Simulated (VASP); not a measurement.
# CoO (P3m1) in VASP: a series of runs

Runs on CoO. Level: PBEsol. Tasks: single point.

All numbers are computed with VASP 6.6.1; they aren't measurements. Logs are shortened: lines on timing, memory, paths and dates and some standing lists are left out, and cuts for length are marked.

## 1. The cell of the first run

The typed cell holds 4 atoms: a = 3.198 Å, b = 3.198 Å, c = 5.229 Å, α = 90.00°, β = 90.00°, γ = 120.00°.

## 2. Single point, PBEsol, collinear spin, antiferromagnetic start

INCAR reads:

```
PREC     = Accurate       # precision mode
ENCUT    = 520            # plane-wave cutoff, eV
EDIFF    = 1E-6           # SCF threshold, eV
ISMEAR   = -1             # smearing method
SIGMA    = 0.05           # smearing width, eV
LREAL    = F              # projectors in reciprocal space
LASPH    = T              # aspherical terms in the spheres
NELM     = 150            # most SCF steps
ALGO     = Normal         # electronic algorithm
ISIF     = 2              # what is computed and relaxed
LWAVE    = F              # write WAVECAR
LCHARG   = F              # write CHGCAR
ISPIN    = 2              # spin polarisation
MAGMOM   = 2 -2 0 0       # initial moments
LORBIT   = 11             # projections on sites
LMAXMIX  = 4              # l up to which the mixer works
GGA      = PS             # functional
NBANDS   = 27             # bands
```

KPOINTS reads:

```
Automatic mesh
0
Gamma
  10 10 5
```

POSCAR reads:

```
CoO
1.0
    3.1976457435      0.0000000000      0.0000000000
   -1.5988228718      2.7692424462      0.0000000000
    0.0000000000      0.0000000000      5.2287097100
Co O
2 2
Direct
    0.3333333333      0.6666666667      0.5033624100
    0.0000000000      0.0000000000      0.0034741400
    0.3333333333      0.6666666667      0.8715556000
    0.0000000000      0.0000000000      0.3716088500
```

Potentials or basis: VASP PAW PBE potentials, release 64 (Co, O).

On the command line:

```bash
> cat potpaw_PBE.64/Co/POTCAR potpaw_PBE.64/O/POTCAR > POTCAR
> mpirun -np 1 vasp_std > vasp.out
```

OUTCAR:

```text
PREC = Accurate
   ENCUT = 520
   EDIFF = 1E-6
   ISMEAR = -1
   LREAL = F
   LASPH = T
   NELM = 150
   ISIF = 2
   ISPIN = 2
   LORBIT = 11
   GGA = PS

 ion  position               nearest neighbor table
   1  0.333  0.667  0.503-   3 1.93   4 1.97   4 1.97   4 1.97
   2  0.000  0.000  0.003-   4 1.92   3 1.97   3 1.97   3 1.97
   3  0.333  0.667  0.872-   1 1.93   2 1.97   2 1.97   2 1.97
   4  0.000  0.000  0.372-   2 1.92   1 1.97   1 1.97   1 1.97

  LATTYP: Found a hexagonal cell.
 ALAT       =     3.1976457435
 C/A-ratio  =     1.6351747909

  Lattice vectors:

 A1 = (   3.1976457435,   0.0000000000,   0.0000000000)
 A2 = (  -1.5988228718,   2.7692424462,   0.0000000000)
 A3 = (   0.0000000000,   0.0000000000,   5.2287097100)

Analysis of symmetry for initial positions (statically):
=====================================================================
 Subroutine PRICEL returns:
 Original cell was already a primitive cell.

 Routine SETGRP: Setting up the symmetry group for a
 hexagonal supercell.

 Subroutine GETGRP returns: Found  6 space group operations
 (whereof  6 operations were pure point group operations)
 out of a pool of 24 trial point group operations.

The static configuration has the point symmetry C_3v.

Analysis of symmetry for dynamics (positions and initial velocities):
=====================================================================
 Subroutine PRICEL returns:
 Original cell was already a primitive cell.

 Routine SETGRP: Setting up the symmetry group for a
 hexagonal supercell.

 Subroutine GETGRP returns: Found  6 space group operations
 (whereof  6 operations were pure point group operations)
 out of a pool of 24 trial point group operations.

The dynamic configuration has the point symmetry C_3v.

Analysis of structural, dynamic, and magnetic symmetry:
=====================================================================
 Subroutine PRICEL returns:
 Original cell was already a primitive cell.

 Routine SETGRP: Setting up the symmetry group for a
 hexagonal supercell.

 Subroutine GETGRP returns: Found  6 space group operations
 (whereof  6 operations were pure point group operations)
 out of a pool of 24 trial point group operations.

The overall configuration has the point symmetry C_3v.

 Subroutine INISYM returns: Found  6 space group operations
 (whereof  6 operations are pure point group operations),
 and found     1 'primitive' translations

----------------------------------------------------------------------------------------

                                     Primitive cell

  volume of cell :      46.3005

  direct lattice vectors                    reciprocal lattice vectors
     3.197645743  0.000000000  0.000000000     0.312730077  0.180554794  0.000000000
    -1.598822872  2.769242446  0.000000000     0.000000000  0.361109588  0.000000000
     0.000000000  0.000000000  5.228709710     0.000000000  0.000000000  0.191251773

  length of vectors
     3.197645743  3.197645744  5.228709710     0.361109588  0.361109588  0.191251773

  position of ions in fractional coordinates (direct lattice)
     0.333333333  0.666666667  0.503362410
     0.000000000  0.000000000  0.003474140
     0.333333333  0.666666667  0.871555600
     0.000000000  0.000000000  0.371608850

  ion indices of the primitive-cell ions
   primitive index   ion index
                 1           1
                 2           2
                 3           3
                 4           4

----------------------------------------------------------------------------------------

 KPOINTS: Automatic mesh

Automatic generation of k-mesh.
 Grid dimensions read from file:
 generate k-points for:   10   10    5

 Generating k-lattice:

  Cartesian coordinates                     Fractional coordinates (reciprocal lattice)
     0.031273008  0.018055479  0.000000000     0.100000000 -0.000000000  0.000000000
     0.000000000  0.036110959  0.000000000     0.000000000  0.100000000  0.000000000
     0.000000000  0.000000000  0.038250355     0.000000000  0.000000000  0.200000000

  Length of vectors
     0.036110959  0.036110959  0.038250355

  Shift w.r.t. Gamma in fractional coordinates (k-lattice)
     0.000000000  0.000000000  0.000000000

 Subroutine IBZKPT returns following result:
 ===========================================

 Found     58 irreducible k-points:

 Following reciprocal coordinates:
            Coordinates               Weight
  0.000000  0.000000  0.000000      1.000000
  0.100000  0.000000  0.000000      6.000000
  0.200000  0.000000  0.000000      6.000000
  0.300000  0.000000  0.000000      6.000000
  0.400000  0.000000  0.000000      6.000000
  0.500000  0.000000  0.000000      3.000000
[... 16 lines left out ...]
  0.000000  0.400000  0.200000      6.000000
  0.500000  0.000000  0.200000      6.000000
 [... further k-points ...]
   k-points           NKPTS =     58   k-points in BZ     NKDIM =     58   number of bands    NBANDS=     27
   number of dos      NEDOS =    301   number of ions     NIONS =      4
   total plane-waves  NPLWV =  23040
   dimension x,y,z NGX =    24 NGY =   24 NGZ =   40
   dimension x,y,z NGXF=    48 NGYF=   48 NGZF=   80
   ions per type =               2   2
   NGX,Y,Z   is equivalent  to a cutoff of  12.48, 12.48, 12.72 a.u.
   NGXF,Y,Z  is equivalent  to a cutoff of  24.96, 24.96, 25.44 a.u.
 SYSTEM =  unknown system
   PREC   = accura    normal or accurate (medium, high low for compatibility)
   ISTART =      0    job   : 0-new  1-cont  2-samecut
   ICHARG =      2    charge: 1-file 2-atom 10-const
   ISPIN  =      2    spin polarized calculation?
   LNONCOLLINEAR =      F non collinear calculations
   LSORBIT =      F    spin-orbit coupling
   LASPH  =      T    aspherical Exc in radial PAW
   ENCUT  =  520.0 eV  38.22 Ry    6.18 a.u.   5.95  5.95  9.72*2*pi/ulx,y,z
   NELM   =    150;   NELMIN=  2; NELMDL= -5     # of ELM steps
   EDIFF  = 0.1E-05   stopping-criterion for ELM
   LREAL  =      F    real-space projection
   EDIFFG = 0.1E-04   stopping-criterion for IOM
   NSW    =      0    number of steps for IOM
   IBRION =     -1    ionic relax: 0-MD 1-quasi-New 2-CG
   NFREE  =      0    steps in history (QN), initial steepest desc. (CG)
   ISIF   =      2    stress and relaxation
   ISYM   =      2    0-nonsym 1-usesym 2-fastsym
   POTIM  = 0.5000    time-step for ionic-motion
   TEBEG  =    0.0;   TEEND  =   0.0 temperature during run
   PSTRESS=    0.0 pullay stress
   NELECT =      30.0000    total number of electrons
   NUPDOWN=      -1.0000    fix difference up-down
   EMIN   =  10.00;   EMAX   =-10.00  energy-range for DOS
   EFERMI =   0.00;   METHOD = LEGACY
   ISMEAR =    -1;   SIGMA  =   0.05  broadening in eV -4-tet -1-fermi 0-gaus
   EFERMI_NEDOS =   21; number of points for ismear=-14 and -15
   IALGO  =     38    algorithm
   IMIX   =      4    mixing-type and parameters
     AMIX     =   0.40;   BMIX     =  1.00
     AMIX_MAG =   1.60;   BMIX_MAG =  1.00
  volume/ion in A,a.u.               =      11.58        78.11
  Fermi-wavevector in a.u.,A,eV,Ry     =   1.416620  2.677023 27.304329  2.006812
  Thomas-Fermi vector in A             =   2.537935
   LORBIT       =     11    0 simple, 1 ext, 2 COOP (PROOUT), +10 PAW based schemes
   GGA     = PS    functional components
   LHFCALC =     F    Hartree Fock is set to
   AEXX    =    0.0000 exact exchange contribution
   IVDW    =     0    specifies the selected vdW correction
   LEPSILON=     F    determine dielectric tensor
   LRPA    =     F    only Hartree local field effects (RPA)
 spin polarized calculation
  energy-cutoff  :      520.00
  volume of cell :       46.30
 maximum number of plane-waves:      1269
   NGX = 11   NGY = 11   NGZ = 19

 number of electron      30.0000009 magnetization       0.0010930

 number of electron      30.0000008 magnetization      -0.0009077

 Free energy of the ion-electron system (eV)
  ---------------------------------------------------
  ext. energy  EPLUGINS =         0.00000000
  ---------------------------------------------------
  free energy    TOTEN  =       -28.40608656 eV

  energy without entropy =      -28.37303974  energy(sigma->0) =      -28.38956315

 E-fermi :   5.9388     XC(G=0): -11.3953

 val. band max:        5.9318492682   @ k =   0.0000   0.0000   0.0000
 cond. band min:       5.9403658213   @ k =   0.3000   0.3000   0.0000
 fundamental gap:      0.0085165531
 Fermi energy:         5.9387988937

 spin component 1

 k-point     1 :       0.0000    0.0000    0.0000
  band No.  band energies     occupation
      1     -13.9567      1.00000
      2     -13.2456      1.00000
      3      -1.0853      1.00000
      4       0.0252      1.00000
      5       0.0252      1.00000
      6       0.0663      1.00000
[... 19 lines left out ...]
     26      20.7959      0.00000
     27      22.3122      0.00000
[... 661 lines left out ...]
 k-point    24 :       0.5000    0.0000    0.2000
  band No.  band energies     occupation
      1     -13.3580      1.00000
      2     -13.0250      1.00000
      3      -0.9884      1.00000
      4      -0.7096      1.00000
      5       0.2255      1.00000
      6       0.3423      1.00000
[... 19 lines left out ...]
     26      20.0418      0.00000
     27      21.4586      0.00000

 [... further k-points ...]

 spin component 2

 k-point     1 :       0.0000    0.0000    0.0000
  band No.  band energies     occupation
      1     -13.9556      1.00000
      2     -13.2472      1.00000
      3      -1.0850      1.00000
      4       0.0287      1.00000
      5       0.0287      1.00000
      6       0.0652      1.00000
[... 19 lines left out ...]
     26      20.7953      0.00000
     27      22.3122      0.00000
[... 661 lines left out ...]
 k-point    24 :       0.5000    0.0000    0.2000
  band No.  band energies     occupation
      1     -13.3552      1.00000
      2     -13.0283      1.00000
      3      -0.9862      1.00000
      4      -0.7116      1.00000
      5       0.2246      1.00000
      6       0.3445      1.00000
[... 19 lines left out ...]
     26      20.0440      0.00000
     27      21.4583      0.00000

 [... further k-points ...]
[... 5 lines left out ...]
  --------------------------------------------------------------------------------------
  -------------------------------------------------------------------------------------
  Total       -3.0964716     -3.0964716     -2.5529857      0.0000000      0.0000000      0.0000000
  in kB     -107.1499152   -107.1499152    -88.3431968      0.0000000      0.0000000      0.0000000
  external PRESSURE =    -100.8810091 kB  Pullay stress =       0.0000000 kB

 VOLUME and BASIS-vectors are now :
 -----------------------------------------------------------------------------
  energy-cutoff  :      520.00
  volume of cell :       46.30
      direct lattice vectors                 reciprocal lattice vectors
     3.197645743  0.000000000  0.000000000     0.312730077  0.180554794  0.000000000
    -1.598822872  2.769242446  0.000000000     0.000000000  0.361109588  0.000000000
     0.000000000  0.000000000  5.228709710     0.000000000  0.000000000  0.191251773

 POSITION                                       TOTAL-FORCE (eV/Angst)
 -----------------------------------------------------------------------------------
     -0.00000      1.84616      2.63194         0.000000     -0.000000      0.096262
      0.00000      0.00000      0.01817         0.000000     -0.000000      0.090807
     -0.00000      1.84616      4.55711        -0.000000      0.000000     -0.092734
      0.00000      0.00000      1.94303         0.000000     -0.000000     -0.094335
 -----------------------------------------------------------------------------------
    total drift:                               -0.000000     -0.000001     -0.001542

  FREE ENERGIE OF THE ION-ELECTRON SYSTEM (eV)
  ---------------------------------------------------
  free  energy   TOTEN  =       -28.4060865623 eV

  energy  without entropy=      -28.3730397408  energy(sigma->0) =      -28.38956315

 total charge

# of ion       s       p       d       tot
------------------------------------------
    1        0.345   0.434   7.218   7.996
    2        0.345   0.433   7.217   7.995
    3        1.548   3.406   0.000   4.955
    4        1.548   3.407   0.000   4.955
--------------------------------------------------
tot          3.786   7.680  14.435  25.901

 magnetization (x)

# of ion       s       p       d       tot
------------------------------------------
    1        0.008   0.039   2.185   2.232
    2       -0.008  -0.039  -2.185  -2.232
    3       -0.011  -0.145   0.000  -0.156
    4        0.011   0.145   0.000   0.155
--------------------------------------------------
tot          0.000  -0.000  -0.001  -0.001
```

It took 52 s on 1 thread of Intel Xeon 6975P-C (Granite Rapids), shared host; peak memory 0.24 GiB.

Results:

```
Free energy                                           : -28.4061 eV
Pressure                                              : -10.1 GPa
Largest force                                         : 0.096 eV/Å
Band gap on the k mesh                                : zero (filled and empty bands overlap)
Net moment                                            : 0.00 μB per cell
Site moments                                          : Co +2.23, -2.23; O -0.16, +0.15 μB
Valence electrons inside the program's atomic spheres : Co 8.00; O 4.96
```

Forces on the atoms (eV/Å):
```
Co   0.000  0.000  0.096
Co   0.000  0.000  0.091
O    0.000  0.000 -0.093
O    0.000  0.000 -0.094
```

Levels at points of the mesh, in eV from the Fermi level:
Spin up:
```tsv
k point	band 13	band 14	band 15	band 16	band 17	band 18
(0.00, 0.00, 0.00)	-0.96	-0.01	-0.01	0.15	1.53	1.95
(0.50, 0.00, 0.00)	-1.37	-0.27	-0.15	-0.02	0.72	1.18
```
Spin down:
```tsv
k point	band 12	band 13	band 14	band 15	band 16	band 17	band 18	band 19
(0.00, 0.00, 0.00)	-0.96	-0.96	-0.01	-0.01	0.15	1.53	1.95	1.95
(0.50, 0.00, 0.00)	-1.89	-1.37	-0.27	-0.15	-0.02	0.72	1.18	5.72
```

Caveat: the cell stands under tension; the PAW data sets were made with another functional, which shifts forces and pressure a little; semilocal functionals often make such compounds metallic where correlation or magnetic order opens a gap, which also shifts bond lengths.

## 3. Single point, PBEsol, collinear spin, ferrimagnetic start

INCAR reads:

```
SYSTEM = CoO
  PREC = Accurate
  ENCUT = 520
  EDIFF = 1E-6
  ISMEAR = -1
  SIGMA = 0.05
  LREAL = .FALSE.
  LASPH = .TRUE.
  NELM = 150
  ALGO = Normal
  ISIF = 2
  LWAVE = .FALSE.
  LCHARG = .FALSE.
  ISPIN = 2
  MAGMOM = 2 -1 0 0
  LORBIT = 11
  LMAXMIX = 4
  GGA = PS
  NBANDS = 27
```

KPOINTS reads:

```
regular mesh
0
G
  10 10 5
  0 0 0
```

POSCAR is that of step 2.

Potentials or basis: VASP PAW PBE potentials, release 64 (Co, O).

On the command line:

```bash
> cat potpaw_PBE.64/Co/POTCAR potpaw_PBE.64/O/POTCAR > POTCAR
> mpirun -np 1 vasp_std > vasp.out
```

Run time: 70 s. Hardware: 1 thread of Intel Xeon 6975P-C (Granite Rapids), shared host; peak memory 0.24 GiB.

The run converged. Its results:

```
Free energy                                           : -28.4061 eV
Pressure                                              : -10.0 GPa
Largest force                                         : 0.097 eV/Å
Band gap on the k mesh                                : zero (filled and empty bands overlap)
Net moment                                            : 0.00 μB per cell
Site moments                                          : Co +2.23, -2.23; O -0.16, +0.15 μB
Valence electrons inside the program's atomic spheres : Co 8.00; O 4.96
```

Forces on the atoms (eV/Å):
```
Co   0.000  0.000  0.097
Co   0.000  0.000  0.091
O    0.000  0.000 -0.093
O    0.000  0.000 -0.094
```

Stress tensor (GPa, compression positive):
```
-10.66   0.00   0.00
  0.00 -10.66   0.00
  0.00   0.00  -8.76
```

Levels at points of the mesh, in eV from the Fermi level:
Spin up:
```
           k point  band 11  band 12  band 13  band 14  band 15  band 16  band 17  band 18  band 19  band 20
(0.00, 0.00, 0.00)    -1.73    -0.96    -0.96    -0.01    -0.01     0.15     1.53     1.95     1.95     5.47
(0.50, 0.00, 0.00)    -1.98    -1.89    -1.38    -0.27    -0.15    -0.02     0.72     1.18     5.72     6.08
```
Spin down:
```csv
k point,band 12,band 13,band 14,band 15,band 16,band 17,band 18,band 19
"(0.00, 0.00, 0.00)",-0.96,-0.96,-0.01,-0.01,0.15,1.53,1.95,1.95
"(0.50, 0.00, 0.00)",-1.89,-1.38,-0.27,-0.15,-0.02,0.72,1.18,5.72
```

Caveat: the cell stands under tension; the PAW data sets were made with another functional, which shifts forces and pressure a little; semilocal functionals often make such compounds metallic where correlation or magnetic order opens a gap, which also shifts bond lengths. With open d or f shells a metallic result of PBEsol can be an artefact of self-interaction; +U or a hybrid may open a gap.
